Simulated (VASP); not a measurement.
Here is a VASP 6.6.1 calculation.

File INCAR:

```
PREC = Accurate ; ENCUT = 400
EDIFF = 1E-6 ; ISMEAR = 0
SIGMA = 0.05 ; LREAL = False
LASPH = True ; NELM = 120
ALGO = Normal ; ISIF = 2
LWAVE = False ; LCHARG = False
LDIPOL = True ; IDIPOL = 3
DIPOL = 0.5 0.5 0.369 ; GGA = PE
IVDW = 12 ; NBANDS = 26
GGA_COMPAT = False ; NELMDL = -8
```

File KPOINTS:

```
Automatic mesh
0
Gamma
  6 6 1
```

Contents of POSCAR:

```
InSb
1.0
    4.6453219063      0.0000000000      0.0000000000
   -2.3226609532      4.0229667796      0.0000000000
    0.0000000000      0.0000000000     19.0491162848
In Sb
2 2
Direct
    0.3333333333      0.6666666667      0.2768925374
    0.6666666667      0.3333333333      0.5012892011
    0.6666666667      0.3333333333      0.2362314310
    1.0000000000      0.0000000000      0.4606280948
```

Potentials or basis: VASP PAW PBE potentials, release 64 (In_d, Sb).

The run is started by

```bash
$ cat potpaw_PBE.64/In_d/POTCAR potpaw_PBE.64/Sb/POTCAR > POTCAR
$ mpirun -np 1 vasp_std > vasp.out
```

(1) Estimate the band gap on the k mesh.

(2) Predict the dispersion energy per atom.

(3) What does it give for the largest force?

Answers

(1) 0.39 eV, direct.

(2) -0.206 eV.

(3) 0.167 eV/Å.

Caveat: spin-orbit coupling is left out, which moves the levels of the heavy elements.

The PBE+D3(BJ) single point behind this (4 atoms in its input) needed 63 s of wall time on one MPI rank of Intel Xeon Platinum 8559C (Emerald Rapids). The host was shared, so the time is rough.
